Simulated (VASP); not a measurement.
Input of a VASP 6.6.1 run:

The input INCAR:

```
SYSTEM = MoSeS
ALGO = Normal ; DIPOL = 0.5 0.5 0.627
EDIFF = 1E-6 ; ENCUT = 400
GGA = PS ; GGA_COMPAT = .False.
IDIPOL = 3 ; ISIF = 2
ISMEAR = 0 ; LASPH = .True.
LCHARG = .False. ; LDIPOL = .True.
LREAL = .False. ; LWAVE = .False.
NBANDS = 20 ; NELM = 120
NELMDL = -8 ; PREC = Accurate
SIGMA = 0.04
```

Contents of KPOINTS:

```
k-points
0
Gamma
  12 12 1
  0 0 0
```

POSCAR

```
MoSeS
1.0
    3.2033500027      0.0000000000      0.0000000000
   -1.6016750014      2.7741824796      0.0000000000
    0.0000000000      0.0000000000     24.5400000000
S Mo Se
1 1 1
Direct
    0.0000000000      0.0000000000      0.5623838705
    0.3333333333      0.6666666667      0.6248516137
    0.0000000000      0.0000000000      0.6942154794
```

Potentials or basis: VASP PAW PBE potentials, release 64 (S, Mo_sv, Se).

Command:

```sh
$ cat potpaw_PBE.64/S/POTCAR potpaw_PBE.64/Mo_sv/POTCAR potpaw_PBE.64/Se/POTCAR > POTCAR
$ mpirun -np 1 vasp_std > vasp.out
```

**Question.** Predict the band gap on the k mesh.

**Answer.** 1.71 eV, direct.

**Question.** What does it give for the largest force?

**Answer.** 0.144 eV/Å.

Forces in eV/Å, atoms in the order of the input:
```
S    0.000  0.000  0.144
Mo   0.000  0.000 -0.102
Se   0.000  0.000 -0.043
```

Caveat: the PAW data sets were made with another functional, which shifts forces and pressure a little.

Run time: the PBEsol single point behind this (3 atoms in its input) took 1.9 min on one MPI rank of Intel Xeon 6975P-C. The host was shared with other jobs, which can slow a run.
